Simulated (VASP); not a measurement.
# SiSbTe3 (P-6m2) in VASP: relaxation of cell and atoms with PBE

Aim: the relaxation of cell and atoms of SiSbTe3 with PBE.

Everything below comes from runs of VASP 6.6.1. Logs are shortened: lines on timing, memory, paths and dates and some standing lists are left out, and cuts for length are marked.

### Step 1. The cell of the first run

Symmetry: P-6m2, No. 187, hexagonal system. The conventional cell has a = 5.320 Å, b = 5.320 Å, c = 6.232 Å, α = 90.00°, β = 90.00°, γ = 120.00°. Within 4.1 Å of Si (site symmetry -6m2) lie 8 Te at 3.12 to 3.39 Å. Within 4.0 Å of Sb (site symmetry -6m2) lie 9 Te at 3.07 to 3.50 Å. Te (site symmetry 3m) has 5 Te at 2.86 to 3.50 Å and 3 Si at 3.39 Å and 3 Sb at 3.50 Å within 3.8 Å. Te (site symmetry -6m2) has 3 Sb at 3.07 Å and 2 Si at 3.12 Å and 6 Te at 3.50 Å within 4.0 Å.

The cell was generated, and may not be a known phase.

### Step 2. Relaxation of cell and atoms, PBE

INCAR

```
PREC     = Accurate       # precision mode
ENCUT    = 500            # plane-wave cutoff, eV
EDIFF    = 1E-7           # SCF threshold, eV
ISMEAR   = 0              # smearing method
SIGMA    = 0.1            # smearing width, eV
LREAL    = F              # projectors in reciprocal space
LASPH    = T              # aspherical terms in the spheres
NELM     = 120            # most SCF steps
ALGO     = Normal         # electronic algorithm
ISIF     = 3              # what is computed and relaxed
LWAVE    = F              # write WAVECAR
LCHARG   = F              # write CHGCAR
GGA      = PE             # functional
IBRION   = 2              # ionic algorithm
NSW      = 100            # ionic steps
EDIFFG   = -0.01          # ionic threshold
GGA_COMPAT= F            
NELMIN   = 4            
KPAR     = 8
```

KPOINTS

```
regular mesh
0
Gamma
  12 12 6
```

POSCAR

```
SiSbTe3
1.0
    5.3200603014      0.0000000000      0.0000000000
   -2.6600301507      4.6073073707      0.0000000000
    0.0000000000      0.0000000000      6.2319209543
Si Sb Te
1 1 3
Direct
    0.0000000000      0.0000000000      0.5000000000
    0.3333333333      0.6666666667      0.0000000000
    0.6666666667      0.3333333333      0.2703155841
    0.6666666667      0.3333333333      0.7296844159
    0.0000000000      0.0000000000      0.0000000000
```

Potentials or basis: VASP PAW PBE potentials, release 64 (Si, Sb, Te).

Started as:

```bash
cat potpaw_PBE.64/Si/POTCAR potpaw_PBE.64/Sb/POTCAR potpaw_PBE.64/Te/POTCAR > POTCAR
mpirun -np 8 vasp_std > vasp.out
```

OUTCAR:

```text
PREC = Accurate
   ENCUT = 500
   EDIFF = 1E-7
   ISMEAR = 0
   LREAL = F
   LASPH = T
   NELM = 120
   ISIF = 3
   GGA = PE
   IBRION = 2
   NSW = 100
   EDIFFG = -0.01
   NELMIN = 4

 ion  position               nearest neighbor table
   1  0.000  0.000  0.500-   5 3.12   5 3.12   3 3.39   4 3.39   3 3.39   4 3.39   3 3.39   4 3.39

   2  0.333  0.667  0.000-   5 3.07   5 3.07   5 3.07   3 3.50   4 3.50   3 3.50   4 3.50   3 3.50
                             4 3.50
   3  0.667  0.333  0.270-   4 2.86   4 3.37   1 3.39   1 3.39   1 3.39   2 3.50   5 3.50   2 3.50
                             5 3.50   5 3.50   2 3.50
   4  0.667  0.333  0.730-   3 2.86   3 3.37   1 3.39   1 3.39   1 3.39   2 3.50   5 3.50   2 3.50
                             5 3.50   5 3.50   2 3.50
   5  0.000  0.000  0.000-   2 3.07   2 3.07   2 3.07   1 3.12   1 3.12   3 3.50   4 3.50   4 3.50
                             3 3.50   4 3.50   3 3.50

  LATTYP: Found a hexagonal cell.
 ALAT       =     5.3200603014
 C/A-ratio  =     1.1714004356

  Lattice vectors:

 A1 = (   5.3200603014,   0.0000000000,   0.0000000000)
 A2 = (  -2.6600301507,   4.6073073707,   0.0000000000)
 A3 = (   0.0000000000,   0.0000000000,   6.2319209543)

Analysis of symmetry for initial positions (statically):
=====================================================================
 Subroutine PRICEL returns:
 Original cell was already a primitive cell.

 Routine SETGRP: Setting up the symmetry group for a
 hexagonal supercell.

 Subroutine GETGRP returns: Found 12 space group operations
 (whereof 12 operations were pure point group operations)
 out of a pool of 24 trial point group operations.

The static configuration has the point symmetry D_3h.

Analysis of symmetry for dynamics (positions and initial velocities):
=====================================================================
 Subroutine PRICEL returns:
 Original cell was already a primitive cell.

 Routine SETGRP: Setting up the symmetry group for a
 hexagonal supercell.

 Subroutine GETGRP returns: Found 12 space group operations
 (whereof 12 operations were pure point group operations)
 out of a pool of 24 trial point group operations.

The dynamic configuration has the point symmetry D_3h.

 Subroutine INISYM returns: Found 12 space group operations
 (whereof 12 operations are pure point group operations),
 and found     1 'primitive' translations

----------------------------------------------------------------------------------------

                                     Primitive cell

[... 113 lines left out ...]
   IALGO  =     38    algorithm
   IMIX   =      4    mixing-type and parameters
     AMIX     =   0.40;   BMIX     =  1.00
     AMIX_MAG =   1.60;   BMIX_MAG =  1.00
  volume/ion in A,a.u.               =      30.55       206.16
  Fermi-wavevector in a.u.,A,eV,Ry     =   0.918757  1.736200 11.484885  0.844115
  Thomas-Fermi vector in A             =   2.043875
   LORBIT       =      0    0 simple, 1 ext, 2 COOP (PROOUT), +10 PAW based schemes
   GGA     = PE    functional components
   LHFCALC =     F    Hartree Fock is set to
   AEXX    =    0.0000 exact exchange contribution
   IVDW    =     0    specifies the selected vdW correction
   LEPSILON=     F    determine dielectric tensor
   LRPA    =     F    only Hartree local field effects (RPA)
 conjugate gradient relaxation of ions
 non-spin polarized calculation
 Gauss-broadening in eV      SIGMA  =   0.10
  energy-cutoff  :      500.00
  volume of cell :      152.75
 maximum number of plane-waves:      3922
 NGX is ok and might be reduce to    40

--------------------------------------- Ionic step        1  -------------------------------------------

 number of electron      26.9999998 magnetization

 Free energy of the ion-electron system (eV)
  ---------------------------------------------------
  ext. energy  EPLUGINS =         0.00000000
  ---------------------------------------------------
  free energy    TOTEN  =       -16.10737598 eV

  energy without entropy =      -16.08400206  energy(sigma->0) =      -16.09568902

------------------------ aborting loop because EDIFF is reached ----------------------------------------

  FORCE on cell =-STRESS in cart. coord.  units (eV):
  Direction    XX          YY          ZZ          XY          YZ          ZX
  --------------------------------------------------------------------------------------
  -------------------------------------------------------------------------------------
  Total       -0.5027978     -0.5027978      0.9614291      0.0000000      0.0000000      0.0000000
  in kB       -5.2737346     -5.2737346     10.0842166      0.0000000      0.0000000      0.0000000
  external PRESSURE =      -0.1544176 kB  Pullay stress =       0.0000000 kB
[... 98 lines left out ...]
  FREE ENERGIE OF THE ION-ELECTRON SYSTEM (eV)
  ---------------------------------------------------
  free  energy   TOTEN  =       -16.1296672090 eV

  energy  without entropy=      -16.1081086843  energy(sigma->0) =      -16.11888795

 E-fermi :   5.3578     XC(G=0):  -8.8454

 val. band max:        5.3486935055   @ k =   0.3333   0.0833   0.5000
 cond. band min:       5.3678426027   @ k =   0.1667   0.1667   0.5000
 fundamental gap:      0.0191490972
 Fermi energy:         5.3578080092

 k-point     1 :       0.0000    0.0000    0.0000
  band No.  band energies     occupation
      1      -7.9903      2.00000
      2      -6.8237      2.00000
      3      -5.0060      2.00000
      4      -1.2186      2.00000
      5      -0.5339      2.00000
      6       1.3382      2.00000
[... 459 lines left out ...]
      6       0.5204      2.00000
[... 9 lines left out ...]
     16       6.8982      0.00000
     17       7.3493      0.00000

 [... further k-points ...]

[... ionic steps 4 to 48 ...]

--------------------------------------- Ionic step       49  -------------------------------------------

 number of electron      26.9999998 magnetization

------------------------ aborting loop because EDIFF is reached ----------------------------------------
[... 73 lines left out ...]
--------------------------------------- Ionic step       51  -------------------------------------------

 number of electron      26.9999998 magnetization

 Free energy of the ion-electron system (eV)
  ---------------------------------------------------
  ext. energy  EPLUGINS =         0.00000000
  ---------------------------------------------------
  free energy    TOTEN  =       -16.54624239 eV

  energy without entropy =      -16.53670778  energy(sigma->0) =      -16.54147508

 E-fermi :   4.1102     XC(G=0):  -8.2472

 val. band max:        4.1090710542   @ k =   0.3333   0.3333   0.0000
 cond. band min:       4.1273742640   @ k =   0.3333   0.3333   0.0000
 fundamental gap:      0.0183032098
 Fermi energy:         4.1102399504

 k-point     1 :       0.0000    0.0000    0.0000
  band No.  band energies     occupation
      1      -8.7637      2.00000
      2      -8.2108      2.00000
      3      -5.8370      2.00000
      4      -2.4995      2.00000
      5      -1.7626      2.00000
      6       0.3291      2.00000
[... 503 lines left out ...]
  FREE ENERGIE OF THE ION-ELECTRON SYSTEM (eV)
  ---------------------------------------------------
  free  energy   TOTEN  =       -16.5462423870 eV

  energy  without entropy=      -16.5367077790  energy(sigma->0) =      -16.54147508

 reached required accuracy - stopping structural energy minimisation
```

Wall time 8.6 min (8 MPI ranks of Intel Xeon 6975P-C (Granite Rapids), shared host); peak memory 0.47 GiB.

What came out:

| Property | Result |
| --- | --- |
| Free energy | -16.5462 eV |
| Relaxed volume | 37.74 Å³/atom |
| Relaxed cell | a = 4.895 Å, b = 4.895 Å, c = 9.094 Å, α = 90.00°, β = 90.00°, γ = 120.00° |
| Space group after relaxing (to 0.1 Å) | P-6m2 (No. 187) |
| Energy gained by relaxing | 87.8 meV/atom |
| Ionic steps | 51 |
| Pressure after relaxing | 0.0 GPa |
| Band gap on the k mesh | zero (an odd number of electrons rules out a gap without spin polarisation) |

Forces in eV/Å, atoms in the order of the input:
```
Si   0.000  0.000  0.000
Sb   0.000  0.000  0.000
Te   0.000  0.000  0.002
Te   0.000  0.000 -0.002
Te   0.000  0.000  0.000
```

The path:
```tsv
step	energy change (eV)	largest force (eV/Å)	pressure (GPa)	volume (Å³)
1	0.0000	0.0357	-0.02	152.75
3	-0.0223	0.2092	-0.09	152.49
5	-0.0318	0.0513	0.52	150.98
7	-0.0399	0.0186	-0.08	153.79
9	-0.0443	0.0304	-0.22	154.94
11	-0.0976	0.1164	0.46	157.09
13	-0.1553	0.1375	4.08	158.05
15	-0.2000	0.1304	3.09	158.17
17	-0.2010	0.1548	3.17	158.45
19	-0.2018	0.1630	3.18	158.57
21	-0.2083	0.1764	3.10	158.94
23	-0.2327	0.2302	2.77	160.41
25	-0.3083	0.4205	1.58	166.37
27	-0.3493	0.9733	-1.47	191.32
29	-0.3946	0.6324	-0.39	181.13
31	-0.4257	0.0569	-0.30	184.19
33	-0.4290	0.0232	-0.10	183.56
35	-0.4310	0.0674	0.23	182.66
37	-0.4335	0.1026	0.16	183.49
39	-0.4361	0.1264	-0.17	186.62
41	-0.4377	0.0232	-0.03	187.15
43	-0.4384	0.0027	0.08	187.12
45	-0.4386	0.0455	-0.01	187.83
47	-0.4387	0.0313	-0.04	188.34
49	-0.4388	0.0111	-0.02	188.76
51	-0.4389	0.0024	0.00	188.70
```

Final structure:
```
CELL_PARAMETERS angstrom
4.89492 0.00000 0.00000
-2.44746 4.23912 0.00000
0.00000 0.00000 9.09404
ATOMIC_POSITIONS crystal
Si 0.00000 0.00000 0.50000
Sb 0.33333 0.66667 0.00000
Te 0.66667 0.33333 0.34807
Te 0.66667 0.33333 0.65193
Te 0.00000 0.00000 0.00000
```

Caveat: the volume moved by over 15 % at a fixed basis, so the end points are rough; spin-orbit coupling is left out, which moves the levels of the heavy elements; this functional lacks dispersion, which binds layers or chains, so the pressure and a relaxed spacing across them are unreliable; an odd number of electrons without spin polarisation forces a metal; a magnetic or distorted state may lie lower.
